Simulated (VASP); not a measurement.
# V (Fd-3m) in VASP: further runs, part 2 of 2

VASP 6.6.1.

**3. Single point, PBEsol (7.86 Å³/atom)**

This run uses another cell than the first one, of 7.86 Å³/atom.

Input file INCAR:

```
  PREC = Accurate
  ENCUT = 500
  EDIFF = 1E-6
  ISMEAR = -1
  SIGMA = 0.08
  LREAL = False
  LASPH = True
  NELM = 120
  ALGO = Normal
  ISIF = 2
  LWAVE = False
  LCHARG = False
  GGA = PS
  NBANDS = 20
  GGA_COMPAT = False
```

Input file KPOINTS:

```
regular mesh
0
Gamma
  14 14 14
```

Input file POSCAR:

```
V
1.0
    0.0000000000      1.9886613401      1.9886613401
    1.9886613401      0.0000000000      1.9886613401
    1.9886613401      1.9886613401      0.0000000000
V
2
Direct
   -0.1250000000     -0.1250000000     -0.1250000000
    0.1250000000      0.1250000000      0.1250000000
```

Potentials or basis: VASP PAW PBE potentials, release 64 (V_sv).

The run is started by

```sh
$ cat potpaw_PBE.64/V_sv/POTCAR > POTCAR
$ mpirun -np 1 vasp_std > vasp.out
```

OUTCAR:

```text
PREC = Accurate
   ENCUT = 500
   EDIFF = 1E-6
   ISMEAR = -1
   LREAL = False
   LASPH = True
   NELM = 120
   ISIF = 2
   GGA = PS

 ion  position               nearest neighbor table
   1  0.875  0.875  0.875-   2 1.72   2 1.72   2 1.72   2 1.72
   2  0.125  0.125  0.125-   1 1.72   1 1.72   1 1.72   1 1.72

  LATTYP: Found a face centered cubic cell.
 ALAT       =     3.9773226802

  Lattice vectors:

 A1 = (   0.0000000000,   1.9886613401,   1.9886613401)
 A2 = (   1.9886613401,   0.0000000000,   1.9886613401)
 A3 = (   1.9886613401,   1.9886613401,   0.0000000000)

Analysis of symmetry for initial positions (statically):
=====================================================================
 Subroutine PRICEL returns:
 Original cell was already a primitive cell.

 Routine SETGRP: Setting up the symmetry group for a
 face centered cubic supercell.

 Subroutine GETGRP returns: Found 48 space group operations
 (whereof 12 operations were pure point group operations)
 out of a pool of 48 trial point group operations.

The static configuration has the point symmetry D_3d.
 The point group associated with its full space group is O_h .

Analysis of symmetry for dynamics (positions and initial velocities):
=====================================================================
 Subroutine PRICEL returns:
 Original cell was already a primitive cell.

 Routine SETGRP: Setting up the symmetry group for a
 face centered cubic supercell.

 Subroutine GETGRP returns: Found 48 space group operations
 (whereof 12 operations were pure point group operations)
 out of a pool of 48 trial point group operations.

The dynamic configuration has the point symmetry D_3d.
 The point group associated with its full space group is O_h .

[... 109 lines left out ...]
   NELECT =      26.0000    total number of electrons
   NUPDOWN=      -1.0000    fix difference up-down
   EMIN   =  10.00;   EMAX   =-10.00  energy-range for DOS
   EFERMI =   0.00;   METHOD = LEGACY
   ISMEAR =    -1;   SIGMA  =   0.08  broadening in eV -4-tet -1-fermi 0-gaus
   EFERMI_NEDOS =   21; number of points for ismear=-14 and -15
   IALGO  =     38    algorithm
   IMIX   =      4    mixing-type and parameters
     AMIX     =   0.40;   BMIX     =  1.00
     AMIX_MAG =   1.60;   BMIX_MAG =  1.00
  volume/ion in A,a.u.               =       7.86        53.07
  Fermi-wavevector in a.u.,A,eV,Ry     =   1.935657  3.657862 50.977885  3.746769
  Thomas-Fermi vector in A             =   2.966662
   LORBIT       =      0    0 simple, 1 ext, 2 COOP (PROOUT), +10 PAW based schemes
   GGA     = PS    functional components
   LHFCALC =     F    Hartree Fock is set to
   AEXX    =    0.0000 exact exchange contribution
   IVDW    =     0    specifies the selected vdW correction
   LEPSILON=     F    determine dielectric tensor
   LRPA    =     F    only Hartree local field effects (RPA)
 non-spin polarized calculation
  energy-cutoff  :      500.00
  volume of cell :       15.73
 maximum number of plane-waves:       411
 NGX is ok and might be reduce to    24

 number of electron      25.9999992 magnetization

 Free energy of the ion-electron system (eV)
  ---------------------------------------------------
  ext. energy  EPLUGINS =         0.00000000
  ---------------------------------------------------
  free energy    TOTEN  =        -3.55117297 eV

  energy without entropy =       -3.52199912  energy(sigma->0) =       -3.53658605

 E-fermi :  18.8370     XC(G=0): -15.8659

 val. band max:       18.8354235516   @ k =  -0.3571   0.2857   0.0000
 cond. band min:      18.8620471031   @ k =  -0.3571   0.4286   0.1429
 fundamental gap:      0.0266235515
 Fermi energy:        18.8369961298

 k-point     1 :       0.0000    0.0000    0.0000
  band No.  band energies     occupation
      1     -48.7085      2.00000
      2     -41.7152      2.00000
      3     -22.1168      2.00000
      4     -22.1168      2.00000
      5     -22.1168      2.00000
      6     -17.2653      2.00000
[... 541 lines left out ...]
     19      27.4265      0.00000
     20      33.0799      0.00000

 [... further k-points ...]

------------------------ aborting loop because EDIFF is reached ----------------------------------------

  FORCE on cell =-STRESS in cart. coord.  units (eV):
  Direction    XX          YY          ZZ          XY          YZ          ZX
  --------------------------------------------------------------------------------------
  -------------------------------------------------------------------------------------
  Total       38.6304724     38.6304724     38.6304724     -0.0000000     -0.0000000      0.0000000
  in kB     3934.8493783   3934.8493783   3934.8493783     -0.0000000     -0.0000000      0.0000000
  external PRESSURE =    3934.8493783 kB  Pullay stress =       0.0000000 kB

 VOLUME and BASIS-vectors are now :
 -----------------------------------------------------------------------------
  energy-cutoff  :      500.00
  volume of cell :       15.73
      direct lattice vectors                 reciprocal lattice vectors
     0.000000000  1.988661340  1.988661340    -0.251425414  0.251425414  0.251425414
     1.988661340  0.000000000  1.988661340     0.251425414 -0.251425414  0.251425414
     1.988661340  1.988661340  0.000000000     0.251425414  0.251425414 -0.251425414

 POSITION                                       TOTAL-FORCE (eV/Angst)
 -----------------------------------------------------------------------------------
      3.48016      3.48016      3.48016         0.000000      0.000000      0.000000
      0.49717      0.49717      0.49717        -0.000000     -0.000000     -0.000000
 -----------------------------------------------------------------------------------
    total drift:                                0.000000      0.000000      0.000000

  FREE ENERGIE OF THE ION-ELECTRON SYSTEM (eV)
  ---------------------------------------------------
  free  energy   TOTEN  =        -3.5511729747 eV

  energy  without entropy=       -3.5219991172  energy(sigma->0) =       -3.53658605
```

It took 23 s on 1 thread of Intel Xeon 8481C, shared host; peak memory 0.15 GiB.

Results:

```
Free energy            : -3.5512 eV
Pressure               : 393.5 GPa
Band gap on the k mesh : zero (bands 13 and 14 overlap by 3.02 eV)
```

Caveat: atoms lie so close that the PAW spheres overlap strongly, which falsifies energies and pressures; the cell stands under pressure; the PAW data sets were made with another functional, which shifts forces and pressure a little.

**4. Single point, PBEsol (13.11 Å³/atom)**

This run uses another cell than the first one, of 13.11 Å³/atom.

Input file INCAR:

```
PREC = Accurate
ENCUT = 500
EDIFF = 1E-6
ISMEAR = -1
SIGMA = 0.08
LREAL = F
LASPH = T
NELM = 120
ALGO = Normal
ISIF = 2
LWAVE = F
LCHARG = F
GGA = PS
NBANDS = 20
GGA_COMPAT = F
```

KPOINTS is that of step 3.

Input file POSCAR:

```
V
1.0
    0.0000000000      2.3578187352      2.3578187352
    2.3578187352      0.0000000000      2.3578187352
    2.3578187352      2.3578187352      0.0000000000
V
2
Direct
   -0.1250000000     -0.1250000000     -0.1250000000
    0.1250000000      0.1250000000      0.1250000000
```

The run is started by

```sh
$ cat potpaw_PBE.64/V_sv/POTCAR > POTCAR
$ mpirun -np 1 vasp_std > vasp.out
```

It took 34 s on 1 thread of Intel Xeon 8481C, shared host; peak memory 0.16 GiB.

The run converged. Its results:

| Property | Result |
| --- | --- |
| Free energy | -13.4843 eV |
| Pressure | 39.8 GPa |
| Band gap on the k mesh | zero (bands 13 and 14 overlap by 2.41 eV) |

Levels at points of the mesh, in eV from the Fermi level:
| k point | band 11 | band 12 | band 13 | band 14 | band 15 | band 16 |
| --- | --- | --- | --- | --- | --- | --- |
| (0.00, 0.00, 0.00) | -2.27 | -0.92 | -0.92 | -0.92 | 2.01 | 2.01 |
| (0.50, 0.00, 0.00) | -2.15 | -1.86 | -1.19 | -1.19 | 1.04 | 3.25 |
| (0.50, 0.50, 0.00) | -1.09 | -1.09 | 1.22 | 1.22 | 1.37 | 1.37 |

Caveat: atoms lie so close that the PAW spheres overlap strongly, which falsifies energies and pressures; the cell stands under pressure; the PAW data sets were made with another functional, which shifts forces and pressure a little.

**5. Single point, PBEsol+D3(BJ)**

This run uses another cell than the first one, of 14.86 Å³/atom.

Input file INCAR:

```
SYSTEM = V
  PREC = Accurate
  ENCUT = 500
  EDIFF = 1E-6
  ISMEAR = -1
  SIGMA = 0.08
  LREAL = .FALSE.
  LASPH = .TRUE.
  NELM = 120
  ALGO = Normal
  ISIF = 2
  LWAVE = .FALSE.
  LCHARG = .FALSE.
  GGA = PS
  IVDW = 12
  NBANDS = 20
  GGA_COMPAT = .FALSE.
```

Input file KPOINTS:

```
regular mesh
0
G
  14 14 14
  0 0 0
```

Input file POSCAR:

```
V
1.0
    0.0000000000      2.4582703049      2.4582703049
    2.4582703049      0.0000000000      2.4582703049
    2.4582703049      2.4582703049      0.0000000000
V
2
Direct
   -0.1250000000     -0.1250000000     -0.1250000000
    0.1250000000      0.1250000000      0.1250000000
```

The run is started by

```sh
$ cat potpaw_PBE.64/V_sv/POTCAR > POTCAR
$ mpirun -np 1 vasp_std > vasp.out
```

Wall time 57 s (1 thread of Intel Xeon 8481C, shared host); peak memory 0.19 GiB.

The run converged. Its results:

```yaml
Free_energy: -15.2847 eV
Pressure: 11.2 GPa
Band_gap_on_the_k_mesh: zero (bands 13 and 14 overlap by 1.78 eV)
Dispersion_energy_per_atom: -0.596 eV
```

Levels at points of the mesh, in eV from the Fermi level:
```csv
k point,band 9,band 10,band 11,band 12,band 13,band 14,band 15,band 16,band 17,band 18
"(0.00, 0.00, 0.00)",-5.91,-1.75,-1.75,-0.75,-0.75,-0.75,1.82,1.82,1.82,4.71
"(0.50, 0.00, 0.00)",-2.47,-1.88,-1.66,-1.66,-0.89,-0.89,0.73,2.90,2.90,4.15
"(0.50, 0.50, 0.00)",-3.26,-3.26,-0.79,-0.79,0.88,0.88,1.28,1.28,4.43,4.43
```

Caveat: the cell stands under pressure; the PAW data sets were made with another functional, which shifts forces and pressure a little.

**6. Single point, PBEsol (9.61 Å³/atom)**

This run uses another cell than the first one, of 9.61 Å³/atom.

Input file INCAR:

```
SYSTEM = V
PREC     = Accurate       ! precision mode
ENCUT    = 500            ! plane-wave cutoff, eV
EDIFF    = 1E-6           ! SCF threshold, eV
ISMEAR   = -1             ! smearing method
SIGMA    = 0.08           ! smearing width, eV
LREAL    = .FALSE.        ! projectors in reciprocal space
LASPH    = .TRUE.         ! aspherical terms in the spheres
NELM     = 120            ! most SCF steps
ALGO     = Normal         ! electronic algorithm
ISIF     = 2              ! what is computed and relaxed
LWAVE    = .FALSE.        ! write WAVECAR
LCHARG   = .FALSE.        ! write CHGCAR
GGA      = PS             ! functional
NBANDS   = 20             ! bands
GGA_COMPAT= .FALSE.
```

Input file KPOINTS:

```
Automatic mesh
0
G
  14 14 14
  0 0 0
```

Input file POSCAR:

```
V
1.0
    0.0000000000      2.1262331730      2.1262331730
    2.1262331730      0.0000000000      2.1262331730
    2.1262331730      2.1262331730      0.0000000000
V
2
Direct
   -0.1250000000     -0.1250000000     -0.1250000000
    0.1250000000      0.1250000000      0.1250000000
```

Potentials or basis: VASP PAW PBE potentials, release 64 (V_sv).

The run is started by

```sh
$ cat potpaw_PBE.64/V_sv/POTCAR > POTCAR
$ mpirun -np 1 vasp_std > vasp.out
```

Wall time 19 s (1 thread of Intel Xeon 8481C, shared host); peak memory 0.16 GiB.

It converged, with:

```
Free energy            : -9.4757 eV
Pressure               : 178.5 GPa
Band gap on the k mesh : zero (bands 13 and 14 overlap by 2.72 eV)
```

Levels at points of the mesh, in eV from the Fermi level:
| k point | band 10 | band 11 | band 12 | band 13 | band 14 | band 15 | band 16 | band 17 |
| --- | --- | --- | --- | --- | --- | --- | --- | --- |
| (0.00, 0.00, 0.00) | -4.08 | -4.08 | -1.47 | -1.47 | -1.47 | 2.68 | 2.68 | 2.68 |
| (0.50, 0.00, 0.00) | -3.77 | -3.77 | -2.25 | -2.25 | -1.95 | 2.10 | 4.26 | 4.26 |
| (0.50, 0.50, 0.00) | -6.27 | -2.17 | -2.17 | 0.78 | 0.78 | 2.99 | 2.99 | 6.31 |

Caveat: atoms lie so close that the PAW spheres overlap strongly, which falsifies energies and pressures; the cell stands under pressure; the PAW data sets were made with another functional, which shifts forces and pressure a little.

**7. Single point, PBEsol (16.60 Å³/atom)**

This run uses another cell than the first one, of 16.60 Å³/atom.

Input file INCAR:

```
PREC = Accurate
ENCUT = 500
EDIFF = 1E-6
ISMEAR = -1
SIGMA = 0.08
LREAL = F
LASPH = T
NELM = 120
ALGO = Normal
ISIF = 2
LWAVE = F
LCHARG = F
GGA = PS
NBANDS = 20
GGA_COMPAT = F
```

Input file KPOINTS:

```
Automatic mesh
0
Gamma
  14 14 14
```

Input file POSCAR:

```
V
1.0
    0.0000000000      2.5511218057      2.5511218057
    2.5511218057      0.0000000000      2.5511218057
    2.5511218057      2.5511218057      0.0000000000
V
2
Direct
   -0.1250000000     -0.1250000000     -0.1250000000
    0.1250000000      0.1250000000      0.1250000000
```

Potentials or basis: VASP PAW PBE potentials, release 64 (V_sv).

The run is started by

```sh
$ cat potpaw_PBE.64/V_sv/POTCAR > POTCAR
$ mpirun -np 1 vasp_std > vasp.out
```

OUTCAR:

```text
PREC = Accurate
   ENCUT = 500
   EDIFF = 1E-6
   ISMEAR = -1
   LREAL = F
   LASPH = T
   NELM = 120
   ISIF = 2
   GGA = PS

 ion  position               nearest neighbor table
   1  0.875  0.875  0.875-   2 2.21   2 2.21   2 2.21   2 2.21
   2  0.125  0.125  0.125-   1 2.21   1 2.21   1 2.21   1 2.21

  LATTYP: Found a face centered cubic cell.
 ALAT       =     5.1022436114

  Lattice vectors:

 A1 = (   0.0000000000,   2.5511218057,   2.5511218057)
 A2 = (   2.5511218057,   0.0000000000,   2.5511218057)
 A3 = (   2.5511218057,   2.5511218057,   0.0000000000)

Analysis of symmetry for initial positions (statically):
=====================================================================
 Subroutine PRICEL returns:
 Original cell was already a primitive cell.

 Routine SETGRP: Setting up the symmetry group for a
 face centered cubic supercell.

 Subroutine GETGRP returns: Found 48 space group operations
 (whereof 12 operations were pure point group operations)
 out of a pool of 48 trial point group operations.

The static configuration has the point symmetry D_3d.
 The point group associated with its full space group is O_h .

Analysis of symmetry for dynamics (positions and initial velocities):
=====================================================================
 Subroutine PRICEL returns:
 Original cell was already a primitive cell.

 Routine SETGRP: Setting up the symmetry group for a
 face centered cubic supercell.

 Subroutine GETGRP returns: Found 48 space group operations
 (whereof 12 operations were pure point group operations)
 out of a pool of 48 trial point group operations.

The dynamic configuration has the point symmetry D_3d.
 The point group associated with its full space group is O_h .

 Subroutine INISYM returns: Found 48 space group operations
 (whereof 12 operations are pure point group operations),
[... 108 lines left out ...]
   NUPDOWN=      -1.0000    fix difference up-down
   EMIN   =  10.00;   EMAX   =-10.00  energy-range for DOS
   EFERMI =   0.00;   METHOD = LEGACY
   ISMEAR =    -1;   SIGMA  =   0.08  broadening in eV -4-tet -1-fermi 0-gaus
   EFERMI_NEDOS =   21; number of points for ismear=-14 and -15
   IALGO  =     38    algorithm
   IMIX   =      4    mixing-type and parameters
     AMIX     =   0.40;   BMIX     =  1.00
     AMIX_MAG =   1.60;   BMIX_MAG =  1.00
  volume/ion in A,a.u.               =      16.60       112.04
  Fermi-wavevector in a.u.,A,eV,Ry     =   1.508892  2.851392 30.977123  2.276754
  Thomas-Fermi vector in A             =   2.619286
   LORBIT       =      0    0 simple, 1 ext, 2 COOP (PROOUT), +10 PAW based schemes
   GGA     = PS    functional components
   LHFCALC =     F    Hartree Fock is set to
   AEXX    =    0.0000 exact exchange contribution
   IVDW    =     0    specifies the selected vdW correction
   LEPSILON=     F    determine dielectric tensor
   LRPA    =     F    only Hartree local field effects (RPA)
 non-spin polarized calculation
  energy-cutoff  :      500.00
  volume of cell :       33.21
 maximum number of plane-waves:       877
   NGX = 13   NGY = 13   NGZ = 13

 number of electron      25.9999990 magnetization

 Free energy of the ion-electron system (eV)
  ---------------------------------------------------
  ext. energy  EPLUGINS =         0.00000000
  ---------------------------------------------------
  free energy    TOTEN  =       -14.33394161 eV

  energy without entropy =      -14.24656992  energy(sigma->0) =      -14.29025576

 E-fermi :   7.2401     XC(G=0): -11.5864

 val. band max:        7.2400241449   @ k =   0.2857   0.2143   0.0000
 cond. band min:       7.2452048027   @ k =  -0.2143   0.0714   0.0000
 fundamental gap:      0.0051806578
 Fermi energy:         7.2400764062

 k-point     1 :       0.0000    0.0000    0.0000
  band No.  band energies     occupation
      1     -56.2838      2.00000
      2     -55.3782      2.00000
      3     -30.4728      2.00000
      4     -30.4728      2.00000
      5     -30.4728      2.00000
      6     -29.3485      2.00000
[... 541 lines left out ...]
     19      11.6231      0.00000
     20      16.0246      0.00000

 [... further k-points ...]

------------------------ aborting loop because EDIFF is reached ----------------------------------------

  FORCE on cell =-STRESS in cart. coord.  units (eV):
  Direction    XX          YY          ZZ          XY          YZ          ZX
  --------------------------------------------------------------------------------------
  -------------------------------------------------------------------------------------
  Total        1.0374508      1.0374508      1.0374508      0.0000000      0.0000000      0.0000000
  in kB       50.0558130     50.0558130     50.0558130      0.0000000      0.0000000      0.0000000
  external PRESSURE =      50.0558130 kB  Pullay stress =       0.0000000 kB

 VOLUME and BASIS-vectors are now :
 -----------------------------------------------------------------------------
  energy-cutoff  :      500.00
  volume of cell :       33.21
      direct lattice vectors                 reciprocal lattice vectors
     0.000000000  2.551121806  2.551121806    -0.195992210  0.195992210  0.195992210
     2.551121806  0.000000000  2.551121806     0.195992210 -0.195992210  0.195992210
     2.551121806  2.551121806  0.000000000     0.195992210  0.195992210 -0.195992210

 POSITION                                       TOTAL-FORCE (eV/Angst)
 -----------------------------------------------------------------------------------
      4.46446      4.46446      4.46446         0.000000     -0.000000      0.000000
      0.63778      0.63778      0.63778        -0.000000      0.000000     -0.000000
 -----------------------------------------------------------------------------------
    total drift:                                0.000000     -0.000000     -0.000000

  FREE ENERGIE OF THE ION-ELECTRON SYSTEM (eV)
  ---------------------------------------------------
  free  energy   TOTEN  =       -14.3339416114 eV

  energy  without entropy=      -14.2465699163  energy(sigma->0) =      -14.29025576
```

It took 32 s on 1 thread of Intel Xeon 8481C, shared host; peak memory 0.19 GiB.

What came out:

- Free energy: -14.3339 eV
- Pressure: 5.0 GPa
- Band gap on the k mesh: zero (bands 13 and 14 overlap by 1.22 eV)

Caveat: the cell stands under pressure; the PAW data sets were made with another functional, which shifts forces and pressure a little.

**8. Summary**

| level | cell | gap on the mesh (eV) | pressure (GPa) |
| --- | --- | --- | --- |
| PBEsol | a = 3.179 Å, angles 60.0°, 2 atoms | none | 83.0 |
| PBEsol | a = 2.812 Å, angles 60.0°, 2 atoms | none | 393.5 |
| PBEsol | a = 3.334 Å, angles 60.0°, 2 atoms | none | 39.8 |
| PBEsol+D3(BJ) | a = 3.477 Å, angles 60.0°, 2 atoms | none | 11.2 |
| PBEsol | a = 3.007 Å, angles 60.0°, 2 atoms | none | 178.5 |
| PBEsol | a = 3.608 Å, angles 60.0°, 2 atoms | none | 5.0 |

Alike in all rows: task single point; potentials or basis VASP PAW PBE potentials, release 64 (V_sv); no spin polarisation; k mesh 14 × 14 × 14; cutoff (eV) 500; smearing fermi-dirac 0.08 eV.

Caveats: the cell stands under pressure; the PAW data sets were made with another functional, which shifts forces and pressure a little; atoms lie so close that the PAW spheres overlap strongly, which falsifies energies and pressures (at least some runs).

Absolute energies hang on the potentials; compare differences alone.

The gap in the log of VASP goes by the Fermi energy; the results here count the filled bands.